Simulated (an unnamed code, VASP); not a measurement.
# MnO: VASP beside the unnamed code

```
Mn O
1.0
     2.96949    0.00000    0.00000
    -1.48474    2.57165    0.00000
     0.00000    0.00000    2.89807
Mn O
1 1
Direct
  0.00000 0.00000 0.00000
  0.66667 0.33333 0.50000
```

Alike in both runs: functional HSE06; k mesh 5 × 5 × 5; occupations fermi-dirac, width 0.05 eV; collinear spin.

```csv
,VASP,unnamed code
version,VASP 6.6.1,unnamed code
potentials or method,"VASP PAW PBE potentials, release 64 (Mn_pv, O)",unnamed-code PAW
plane-wave cutoff (eV),520,420
valence electrons in the cell,19,21
task,single point,band structure
```

```csv
,VASP,unnamed code,unnamed code less VASP
gap on the k mesh at the Fermi level (eV),1.29,1.29,-0.001
least direct gap on the mesh (eV),2.13,2.12,-0.004
pressure (GPa),-0.1,-0.6,-0.56
"traceless stress, the component that is largest in VASP (GPa)",-14.88,-14.95,-0.064
net moment per atom (μB),2.50,2.50,+0.001
size of the moment on the site where the two differ most (μB),4.56,4.29,-0.268
```

Site moments also hang on the region over which each program counts them. With one functional, cell and mesh, what is left measures potentials, basis and numerics. VASP's potentials hold 19 valence electrons a cell and the unnamed code's 21, so a difference there can come from the potentials and not from the codes.

The k mesh is coarse, so the values compare programs but aren't converged. Noted on the unnamed code's run: the magnetic or orbital state may not be the lowest; the k mesh misses the band edges, so the gap on the mesh is wider than the one along the path.

How long it took:

- unnamed code: 46 s of wall time on 1 NVIDIA H100 GPU, with 2 threads of an AMD EPYC 7R13 (Zen 3).

Each run was timed once on a shared host, so it is rough. A run may also have computed things that aren't shown. The unnamed code was a development build.
